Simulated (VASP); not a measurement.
# La (Im-3m) in VASP: notebook

Runs on La. Level: PBE. Tasks: single point.

All numbers are computed with VASP 6.6.1; they aren't measurements. Logs are shortened: lines on timing, memory, paths and dates and some standing lists are left out, and cuts for length are marked.

## (1) The cell of the first run

The structure is cubic, space group Im-3m (No. 229). Conventional cell: a = 6.218 Å, b = 6.218 Å, c = 6.218 Å, α = 90.00°, β = 90.00°, γ = 90.00°. La (site symmetry 4/mmm) has 4 La at 3.11 Å within 4.1 Å.

The cell was generated, and may not be a known phase.

## (2) Single point, PBE

File INCAR:

```
SYSTEM = La
PREC = Accurate
ENCUT = 520
EDIFF = 1E-6
ISMEAR = 0
SIGMA = 0.1
LREAL = .False.
LASPH = .True.
NELM = 100
ALGO = Fast
ISIF = 2
LWAVE = .False.
LCHARG = .False.
GGA = PE
NBANDS = 24
```

File KPOINTS:

```
Automatic mesh
0
Gamma
  4 4 4
  0 0 0
```

File POSCAR:

```
La
1.0
   -3.1091610138      3.1091610138      3.1091610138
    3.1091610138     -3.1091610138      3.1091610138
    3.1091610138      3.1091610138     -3.1091610138
La
3
Direct
    0.0000000000      0.5000000000      0.5000000000
    0.5000000000      0.0000000000      0.5000000000
    0.5000000000      0.5000000000      0.0000000000
```

Potentials or basis: VASP PAW PBE potentials, release 64 (La).

Run with:

```console
> cat potpaw_PBE.64/La/POTCAR > POTCAR
> mpirun -np 1 vasp_std > vasp.out
```

OUTCAR:

```text
SYSTEM = La
   PREC = Accurate
   ENCUT = 520
   EDIFF = 1E-6
   ISMEAR = 0
   LREAL = .False.
   LASPH = .True.
   NELM = 100
   ISIF = 2
   GGA = PE

 ion  position               nearest neighbor table
   1  0.000  0.500  0.500-   2 3.11   3 3.11   3 3.11   2 3.11
   2  0.500  0.000  0.500-   1 3.11   3 3.11   3 3.11   1 3.11
   3  0.500  0.500  0.000-   1 3.11   2 3.11   2 3.11   1 3.11

  LATTYP: Found a body centered cubic cell.
 ALAT       =     6.2183220276

  Lattice vectors:

 A1 = (  -3.1091610138,   3.1091610138,   3.1091610138)
 A2 = (   3.1091610138,  -3.1091610138,   3.1091610138)
 A3 = (   3.1091610138,   3.1091610138,  -3.1091610138)

Analysis of symmetry for initial positions (statically):
=====================================================================
 Subroutine PRICEL returns:
 Original cell was already a primitive cell.

 Routine SETGRP: Setting up the symmetry group for a
 body centered cubic supercell.

 Subroutine GETGRP returns: Found 48 space group operations
 (whereof 48 operations were pure point group operations)
 out of a pool of 48 trial point group operations.

The static configuration has the point symmetry O_h .

Analysis of symmetry for dynamics (positions and initial velocities):
=====================================================================
 Subroutine PRICEL returns:
 Original cell was already a primitive cell.

 Routine SETGRP: Setting up the symmetry group for a
 body centered cubic supercell.

 Subroutine GETGRP returns: Found 48 space group operations
 (whereof 48 operations were pure point group operations)
 out of a pool of 48 trial point group operations.

The dynamic configuration has the point symmetry O_h .

 Subroutine INISYM returns: Found 48 space group operations
 (whereof 48 operations are pure point group operations),
 and found     1 'primitive' translations

----------------------------------------------------------------------------------------

                                     Primitive cell

  volume of cell :     120.2236

  direct lattice vectors                    reciprocal lattice vectors
    -3.109161014  3.109161014  3.109161014     0.000000000  0.160815087  0.160815087
     3.109161014 -3.109161014  3.109161014     0.160815087  0.000000000  0.160815087
     3.109161014  3.109161014 -3.109161014     0.160815087  0.160815087  0.000000000

  length of vectors
     5.385224845  5.385224845  5.385224845     0.227426878  0.227426878  0.227426878

  position of ions in fractional coordinates (direct lattice)
     0.000000000  0.500000000  0.500000000
     0.500000000  0.000000000  0.500000000
     0.500000000  0.500000000  0.000000000

  ion indices of the primitive-cell ions
   primitive index   ion index
                 1           1
                 2           2
                 3           3

----------------------------------------------------------------------------------------

 KPOINTS: Automatic mesh

Automatic generation of k-mesh.
 Grid dimensions read from file:
 generate k-points for:    4    4    4

 Generating k-lattice:

  Cartesian coordinates                     Fractional coordinates (reciprocal lattice)
     0.000000000  0.040203772  0.040203772     0.250000000  0.000000000  0.000000000
     0.040203772  0.000000000  0.040203772     0.000000000  0.250000000  0.000000000
     0.040203772  0.040203772  0.000000000     0.000000000  0.000000000  0.250000000

  Length of vectors
     0.056856719  0.056856719  0.056856719

  Shift w.r.t. Gamma in fractional coordinates (k-lattice)
     0.000000000  0.000000000  0.000000000

 Subroutine IBZKPT returns following result:
 ===========================================

 Found      8 irreducible k-points:

 Following reciprocal coordinates:
            Coordinates               Weight
  0.000000  0.000000  0.000000      1.000000
  0.250000  0.000000  0.000000     12.000000
  0.500000  0.000000  0.000000      6.000000
  0.250000  0.250000  0.000000     24.000000
  0.250000  0.250000  0.250000      2.000000
 -0.250000  0.250000  0.250000      6.000000
  0.500000  0.500000  0.250000     12.000000
  0.500000  0.500000  0.500000      1.000000
   k-points           NKPTS =      8   k-points in BZ     NKDIM =      8   number of bands    NBANDS=     24
   number of dos      NEDOS =    301   number of ions     NIONS =      3
   total plane-waves  NPLWV =  64000
   dimension x,y,z NGX =    40 NGY =   40 NGZ =   40
   dimension x,y,z NGXF=    80 NGYF=   80 NGZF=   80
   ions per type =               3
   NGX,Y,Z   is equivalent  to a cutoff of  12.35, 12.35, 12.35 a.u.
   NGXF,Y,Z  is equivalent  to a cutoff of  24.70, 24.70, 24.70 a.u.
 SYSTEM =  La
   PREC   = accura    normal or accurate (medium, high low for compatibility)
   ISTART =      0    job   : 0-new  1-cont  2-samecut
   ICHARG =      2    charge: 1-file 2-atom 10-const
   ISPIN  =      1    spin polarized calculation?
   LNONCOLLINEAR =      F non collinear calculations
   LSORBIT =      F    spin-orbit coupling
   LASPH  =      T    aspherical Exc in radial PAW
   ENCUT  =  520.0 eV  38.22 Ry    6.18 a.u.  10.01 10.01 10.01*2*pi/ulx,y,z
   NELM   =    100;   NELMIN=  2; NELMDL= -5     # of ELM steps
   EDIFF  = 0.1E-05   stopping-criterion for ELM
   LREAL  =      F    real-space projection
   EDIFFG = 0.1E-04   stopping-criterion for IOM
   NSW    =      0    number of steps for IOM
   IBRION =     -1    ionic relax: 0-MD 1-quasi-New 2-CG
   NFREE  =      0    steps in history (QN), initial steepest desc. (CG)
   ISIF   =      2    stress and relaxation
   ISYM   =      2    0-nonsym 1-usesym 2-fastsym
   POTIM  = 0.5000    time-step for ionic-motion
   TEBEG  =    0.0;   TEEND  =   0.0 temperature during run
   PSTRESS=    0.0 pullay stress
   NELECT =      33.0000    total number of electrons
   NUPDOWN=      -1.0000    fix difference up-down
   EMIN   =  10.00;   EMAX   =-10.00  energy-range for DOS
   EFERMI =   0.00;   METHOD = LEGACY
   ISMEAR =     0;   SIGMA  =   0.10  broadening in eV -4-tet -1-fermi 0-gaus
   EFERMI_NEDOS =   21; number of points for ismear=-14 and -15
   IALGO  =     68    algorithm
   IMIX   =      4    mixing-type and parameters
     AMIX     =   0.40;   BMIX     =  1.00
     AMIX_MAG =   1.60;   BMIX_MAG =  1.00
  volume/ion in A,a.u.               =      40.07       270.44
  Fermi-wavevector in a.u.,A,eV,Ry     =   1.063938  2.010551 15.401302  1.131964
  Thomas-Fermi vector in A             =   2.199440
   LORBIT       =      0    0 simple, 1 ext, 2 COOP (PROOUT), +10 PAW based schemes
   GGA     = PE    functional components
   LHFCALC =     F    Hartree Fock is set to
   AEXX    =    0.0000 exact exchange contribution
   IVDW    =     0    specifies the selected vdW correction
   LEPSILON=     F    determine dielectric tensor
   LRPA    =     F    only Hartree local field effects (RPA)
 non-spin polarized calculation
 RMM-DIIS sequential band-by-band and
 Gauss-broadening in eV      SIGMA  =   0.10
  energy-cutoff  :      520.00
  volume of cell :      120.22
 maximum number of plane-waves:      3300
   NGX = 19   NGY = 19   NGZ = 19

 number of electron      33.0000004 magnetization

 Free energy of the ion-electron system (eV)
  ---------------------------------------------------
  ext. energy  EPLUGINS =         0.00000000
  ---------------------------------------------------
  free energy    TOTEN  =       -12.73766111 eV

  energy without entropy =      -12.72146934  energy(sigma->0) =      -12.72956522

 E-fermi :   6.6555     XC(G=0):  -9.0871

 val. band max:        6.6084482304   @ k =   0.5000   0.5000   0.2500
 cond. band min:       6.7677602071   @ k =   0.5000   0.5000   0.2500
 fundamental gap:      0.1593119767
 Fermi energy:         6.6555307671

 k-point     1 :       0.0000    0.0000    0.0000
  band No.  band energies     occupation
      1     -26.4464      2.00000
      2     -25.7661      2.00000
      3     -25.7661      2.00000
      4     -11.2276      2.00000
      5     -11.2276      2.00000
      6     -11.2276      2.00000
[... 16 lines left out ...]
     23       8.3344      0.00000
     24       8.3344      0.00000

 k-point     2 :       0.2500    0.0000    0.0000
  band No.  band energies     occupation
      1     -26.3629      2.00000
      2     -25.8591      2.00000
      3     -25.7727      2.00000
      4     -11.2403      2.00000
      5     -10.8845      2.00000
      6     -10.8727      2.00000
[... 16 lines left out ...]
     23       8.1630      0.00000
     24       8.3086      0.00000

 k-point     3 :       0.5000    0.0000    0.0000
  band No.  band energies     occupation
      1     -26.2222      2.00000
      2     -26.0091      2.00000
      3     -25.7793      2.00000
      4     -11.2529      2.00000
      5     -10.0941      2.00000
      6     -10.0149      2.00000
[... 16 lines left out ...]
     23       8.3789      0.00000
     24       8.4260      0.00000

 k-point     4 :       0.2500    0.2500    0.0000
  band No.  band energies     occupation
      1     -26.2255      2.00000
      2     -26.0022      2.00000
      3     -25.7831      2.00000
      4     -10.9079      2.00000
      5     -10.8997      2.00000
      6     -10.0654      2.00000
[... 16 lines left out ...]
     23       8.1972      0.00000
     24       8.5154      0.00000

 k-point     5 :       0.2500    0.2500    0.2500
  band No.  band energies     occupation
      1     -26.0091      2.00000
      2     -26.0091      2.00000
      3     -26.0091      2.00000
      4      -9.9771      2.00000
      5      -9.9771      2.00000
      6      -9.9771      2.00000
[... 16 lines left out ...]
     23       8.2456      0.00000
     24       8.5615      0.00000

 k-point     6 :      -0.2500    0.2500    0.2500
  band No.  band energies     occupation
      1     -26.3125      2.00000
      2     -25.9952      2.00000
      3     -25.6863      2.00000
      4     -11.2691      2.00000
      5     -11.2691      2.00000
      6     -10.1334      2.00000
[... 16 lines left out ...]
     23       8.2084      0.00000
     24       8.2096      0.00000

 k-point     7 :       0.5000    0.5000    0.2500
  band No.  band energies     occupation
      1     -26.2150      2.00000
      2     -26.1318      2.00000
      3     -25.6466      2.00000
      4     -11.2969      2.00000
      5     -10.9691      2.00000
      6     -10.9597      2.00000
[... 16 lines left out ...]
     23       8.0927      0.00000
     24       8.1740      0.00000

 k-point     8 :       0.5000    0.5000    0.5000
  band No.  band energies     occupation
      1     -26.2078      2.00000
      2     -26.2078      2.00000
      3     -25.5607      2.00000
      4     -11.3386      2.00000
      5     -11.3386      2.00000
      6     -11.3386      2.00000
[... 16 lines left out ...]
     23       8.0515      0.00000
     24       8.2224      0.00000

------------------------ aborting loop because EDIFF is reached ----------------------------------------

  FORCE on cell =-STRESS in cart. coord.  units (eV):
  Direction    XX          YY          ZZ          XY          YZ          ZX
  --------------------------------------------------------------------------------------
  -------------------------------------------------------------------------------------
  Total       -0.0103797     -0.0103797     -0.0103797      0.0000000     -0.0000000     -0.0000000
  in kB       -0.1383264     -0.1383264     -0.1383264      0.0000000     -0.0000000     -0.0000000
  external PRESSURE =      -0.1383264 kB  Pullay stress =       0.0000000 kB

 VOLUME and BASIS-vectors are now :
 -----------------------------------------------------------------------------
  energy-cutoff  :      520.00
  volume of cell :      120.22
      direct lattice vectors                 reciprocal lattice vectors
    -3.109161014  3.109161014  3.109161014     0.000000000  0.160815087  0.160815087
     3.109161014 -3.109161014  3.109161014     0.160815087  0.000000000  0.160815087
     3.109161014  3.109161014 -3.109161014     0.160815087  0.160815087  0.000000000

 POSITION                                       TOTAL-FORCE (eV/Angst)
 -----------------------------------------------------------------------------------
      3.10916      0.00000      0.00000         0.000000     -0.000000     -0.000000
      0.00000      3.10916      0.00000        -0.000000      0.000000      0.000000
      0.00000      0.00000      3.10916        -0.000000     -0.000000     -0.000000
 -----------------------------------------------------------------------------------
    total drift:                               -0.000000     -0.000000      0.000000

  FREE ENERGIE OF THE ION-ELECTRON SYSTEM (eV)
  ---------------------------------------------------
  free  energy   TOTEN  =       -12.7376611099 eV

  energy  without entropy=      -12.7214693395  energy(sigma->0) =      -12.72956522
```

It took 87 s on 1 thread of Intel Xeon 6975P-C (Granite Rapids), shared host; peak memory 0.24 GiB.

Results:

```
Free energy            : -12.7377 eV
Pressure               : 0.0 GPa
Band gap on the k mesh : zero (an odd number of electrons rules out a gap without spin polarisation)
```

Levels at points of the mesh, in eV from the Fermi level:
```tsv
k point	band 15	band 16	band 17	band 18	band 19	band 20
(0.00, 0.00, 0.00)	-1.94	-1.94	-0.69	-0.69	0.64	1.54
(0.50, 0.00, 0.00)	-0.20	-0.08	0.16	0.32	0.90	0.92
(0.50, 0.50, 0.50)	-0.45	-0.45	-0.45	-0.22	-0.22	1.19
```

Caveat: spin-orbit coupling is left out, which moves the levels of the heavy elements.

## (3) Single point, PBE

This run uses another cell than the first one, of 80.92 Å³/atom.

File INCAR:

```
  PREC = Accurate
  ENCUT = 520
  EDIFF = 1E-7
  ISMEAR = 0
  SIGMA = 0.1
  LREAL = False
  LASPH = True
  NELM = 80
  ALGO = Normal
  ISIF = 2
  LWAVE = False
  LCHARG = False
  GGA = PE
  NBANDS = 24
```

File KPOINTS:

```
regular mesh
0
Gamma
  4 4 4
```

File POSCAR:

```
La
1.0
   -3.9298004300      3.9298004300      3.9298004300
    3.9298004300     -3.9298004300      3.9298004300
    3.9298004300      3.9298004300     -3.9298004300
La
3
Direct
    0.0000000000      0.5000000000      0.5000000000
    0.5000000000      0.0000000000      0.5000000000
    0.5000000000      0.5000000000      0.0000000000
```

Potentials or basis: VASP PAW PBE potentials, release 64 (La).

Run with:

```console
> cat potpaw_PBE.64/La/POTCAR > POTCAR
> mpirun -np 1 vasp_std > vasp.out
```

Run time: 63 s. Hardware: 1 thread of Intel Xeon 6975P-C (Granite Rapids), shared host; peak memory 0.38 GiB.

Results (log left out):

| Item | Value |
| --- | --- |
| Free energy | -10.1385 eV |
| Pressure | -4.3 GPa |
| Band gap on the k mesh | zero (an odd number of electrons rules out a gap without spin polarisation) |

Levels at points of the mesh, in eV from the Fermi level:
```
           k point  band 12  band 13  band 14  band 15  band 16  band 17  band 18  band 19  band 20  band 21
(0.00, 0.00, 0.00)   -17.26    -2.32    -0.57    -0.57    -0.57    -0.37    -0.37     0.44     0.64     0.64
(0.50, 0.00, 0.00)   -17.26    -1.26    -0.59    -0.31     0.03     0.35     0.37     0.41     0.45     0.49
(0.50, 0.50, 0.50)   -17.26    -0.96    -0.96    -0.15    -0.07     0.11     0.11     0.11     0.52     0.52
```

Caveat: the cell stands under tension; spin-orbit coupling is left out, which moves the levels of the heavy elements.

The gap in the log of VASP goes by the Fermi energy; the results here count the filled bands.